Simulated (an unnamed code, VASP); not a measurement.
## TiN in VASP and in the unnamed code

```
Ti N
1.0
     0.00000    2.11665    2.11665
     2.11665    0.00000    2.11665
     2.11665    2.11665    0.00000
Ti N
1 1
Direct
  0.00000 0.00000 0.00000
  0.50000 0.50000 0.50000
```

Alike in both runs: functional r2SCAN; k mesh 18 × 18 × 18; occupations gaussian, width 0.1 eV; no spin polarisation.

The unnamed code relaxed the structure, and its values are those at the end. VASP's run is a single point on that final structure, the one shown.

|  | VASP | unnamed code |
| --- | --- | --- |
| version | VASP 6.6.1 | unnamed code |
| potentials or method | VASP PAW PBE potentials, release 64 (Ti_sv, N) | scalar-relativistic, plane waves, PAW |
| plane-wave cutoff (eV) | 520 | 500 |
| valence electrons in the cell | 17 | 17 |

```tsv
	VASP	unnamed code	unnamed code less VASP
gap on the k mesh at the Fermi level (eV)	none	none	-
pressure (GPa)	1.3	0.0	-1.35
```

VASP's potentials were made for PBE, not for r2SCAN. A gap of «none» marks a metal or a gap that the smearing closes. With one functional, cell and mesh, what is left measures potentials, basis and numerics.

How long it took:

|  | VASP | unnamed code |
| --- | --- | --- |
| wall time | not given | 4.6 s |
| run on | 1 core | 4 threads |
| processor | AMD EPYC 7R13 | Intel Xeon Platinum 8488C (Sapphire Rapids) |
| launch command | `mpirun -np 1 vasp_std > vasp.out` | `dft run input.yaml --threads 4 --pin off --max-ram 10240MiB --backend cpu --events-out ev --progress --plain --runs-dir out` |

Each run was timed once on a host shared with other jobs, which can slow it. The unnamed code's time covers its whole relaxation, of 4 steps. The unnamed code was a development build.
